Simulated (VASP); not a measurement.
A run of VASP 6.6.1 is set up as follows.

File INCAR:

```
ALGO = Normal
EDIFF = 1E-6
ENCUT = 500
GGA = PE
GGA_COMPAT = F
ISIF = 2
ISMEAR = 0
LASPH = T
LCHARG = T
LELF = T
LREAL = F
LVHAR = T
LWAVE = F
NBANDS = 19
NELM = 120
PREC = Accurate
SIGMA = 0.2
```

The input KPOINTS:

```
k-points
0
Gamma
  4 4 4
```

Contents of POSCAR:

```
Si4S
1.0
    5.5906189465      0.0000000000      0.0000000000
    0.0000000000      5.5906189465      0.0000000000
    0.0000000000      0.0000000000      4.7135364784
Si S
4 1
Direct
    0.7097416105      0.0000000000      0.6571105694
    0.2902583895      0.0000000000      0.6571105694
    0.0000000000      0.7097416105      0.6571105694
    0.0000000000      0.2902583895      0.6571105694
    0.0000000000      0.0000000000      1.1085402923
```

Potentials or basis: VASP PAW PBE potentials, release 64 (Si, S).

Launch:

```console
$ cat potpaw_PBE.64/Si/POTCAR potpaw_PBE.64/S/POTCAR > POTCAR
$ mpirun -np 1 vasp_std > vasp.out
```

Question: What does it give for the band gap on the k mesh?

Answer: Zero (bands 11 and 12 overlap by 1.53 eV).

Question: Estimate the pressure.

Answer: 0.6 GPa.

Forces on the atoms (eV/Å):
```
Si  -0.041  0.000  0.017
Si   0.041  0.000  0.017
Si   0.000 -0.041  0.017
Si   0.000  0.041  0.017
S    0.000  0.000 -0.070
```

Timing: the PBE single point behind this (5 atoms in its input) took 30 s on one MPI rank of Intel Xeon 8481C. The host was shared with other jobs, which can slow a run.
